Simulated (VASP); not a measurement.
Set up this calculation in VASP 6.6.1, as the native input.

| Item | Value |
| --- | --- |
| Task | single point |
| Functional | LDA |
| Potentials or basis | VASP PAW LDA potentials, release 64 (Mg) |
| Cutoff | 520 eV |
| k mesh | 13 × 13 × 1 |
| Occupations | fermi-dirac, width 0.1 eV |
| Spin | no spin polarisation |
| Dipole correction | yes |
| Electric field (eV/Å) | -0.1 eV/Å |
| Further INCAR settings | ALGO = Normal; EDIFF = 1e-06; NBANDS = 13; NELMDL = -8; EFIELD = -0.1 |

The structure of Mg lies in POSCAR:

```
Mg
1.0
    3.1367078614      0.0000000000      0.0000000000
   -1.5683539307      2.7164686922      0.0000000000
    0.0000000000      0.0000000000     26.1581000000
Mg
5
Direct
    0.0000000000      0.0000000000      0.3031118965
    0.3333333333      0.6666666667      0.4018737040
    0.0000000000      0.0000000000      0.4999999965
    0.3333333333      0.6666666667      0.5981263017
    0.0000000000      0.0000000000      0.6968881011
```

These files were run (other wordings do the same):

INCAR

```
SYSTEM = Mg
ALGO = Normal
DIPOL = 0.5 0.5 0.500
EDIFF = 1E-6
EFIELD = -0.1
ENCUT = 520
GGA = CA
GGA_COMPAT = .FALSE.
IDIPOL = 3
ISIF = 2
ISMEAR = -1
LASPH = .TRUE.
LCHARG = .FALSE.
LDIPOL = .TRUE.
LREAL = .FALSE.
LWAVE = .FALSE.
NBANDS = 13
NELM = 120
NELMDL = -8
PREC = Accurate
SIGMA = 0.1
```

KPOINTS

```
k-points
0
G
  13 13 1
  0 0 0
```

Potentials or basis: VASP PAW LDA potentials, release 64 (Mg).

The run is started by

```sh
$ cat potpaw_LDA.64/Mg/POTCAR > POTCAR
$ mpirun -np 1 vasp_std > vasp.out
```

Results of the run:

```
Largest force          : 0.017 eV/Å
Band gap on the k mesh : zero (bands 5 and 6 overlap by 1.53 eV)
```

It took 93 s on 1 thread of Intel Xeon 8481C, with other jobs on the host, peak memory 0.27 GiB.
